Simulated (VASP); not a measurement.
# SnO: single point with PBEsol

The system is SnO.

```
Sn O
1.0
     3.31561    0.00000    0.00000
     0.00000    5.70499    0.00000
     0.00000    0.00000    3.89416
Sn O
2 2
Direct
  0.98934 0.23999 0.52617
  0.50000 0.76621 0.02617
  0.00000 0.88536 0.72383
  0.50000 0.11464 0.22383
```

This cell differs from its parent crystal: atom 1 (Sn) moved -0.050 Å along Cartesian [1 -1 0].

| Item | Value |
| --- | --- |
| Program | VASP 6.6.1 |
| Task | single point |
| Functional | PBEsol |
| Potentials or basis | VASP PAW PBE potentials, release 64 (Sn_d, O) |
| Cutoff | 520 eV |
| k mesh | 8 × 6 × 8 |
| Occupations | gaussian, width 0.05 eV |
| Spin | no spin polarisation |
| Dipole correction | no |
| Further INCAR settings | ALGO = Normal; EDIFF = 1e-06; NBANDS = 28 |

```yaml
Pressure: -0.8 GPa
Largest_force: 0.398 eV/Å
Band_gap_on_the_k_mesh: 1.19 eV (least direct gap 1.82 eV)
```

Forces on the atoms (eV/Å):
```
Sn   0.195 -0.346 -0.022
Sn  -0.012  0.050  0.004
O   -0.023  0.160 -0.041
O   -0.161  0.136  0.059
```

Stress tensor (GPa, compression positive):
```
-0.51  0.38  0.41
 0.38 -1.25  0.15
 0.41  0.15 -0.66
```

Levels at points of the mesh, in eV from the valence-band top:
| k point | band 17 | band 18 | band 19 | band 20 | band 21 | band 22 | band 23 | band 24 |
| --- | --- | --- | --- | --- | --- | --- | --- | --- |
| (0.00, 0.00, 0.00) | -3.75 | -2.67 | -2.19 | 0.00 | 3.16 | 3.23 | 6.19 | 6.25 |
| (0.50, 0.00, 0.00) | -2.75 | -2.72 | -1.38 | -1.27 | 2.42 | 2.52 | 5.66 | 5.80 |
| (0.00, 0.50, 0.00) | -3.98 | -2.70 | -1.82 | -1.59 | 3.27 | 4.36 | 5.10 | 5.46 |
| (0.50, 0.50, 0.00) | -2.76 | -2.73 | -1.18 | -1.09 | 1.88 | 1.97 | 6.30 | 6.45 |
| (0.00, 0.00, 0.50) | -3.26 | -3.24 | -1.58 | -1.49 | 2.46 | 2.51 | 5.41 | 5.52 |
| (0.50, 0.00, 0.50) | -3.54 | -3.49 | -1.29 | -1.20 | 2.02 | 2.06 | 4.52 | 4.59 |
| (0.00, 0.50, 0.50) | -3.10 | -3.06 | -1.63 | -1.51 | 1.87 | 1.93 | 5.86 | 6.01 |
| (0.50, 0.50, 0.50) | -3.82 | -3.77 | -0.52 | -0.45 | 2.26 | 2.31 | 4.07 | 4.12 |

It took 4.6 min on 1 thread of Intel(R) Xeon(R) Platinum 8488C (Sapphire Rapids), with other jobs on the host, peak memory 0.42 GiB.

Caveat: the cell differs from its parent crystal (atom 1 (Sn) moved -0.050 Å along Cartesian [1 -1 0]); the PAW data sets were made with another functional, which shifts forces and pressure a little; spin-orbit coupling is left out, which moves the levels of the heavy elements. A k mesh can miss the band edges.
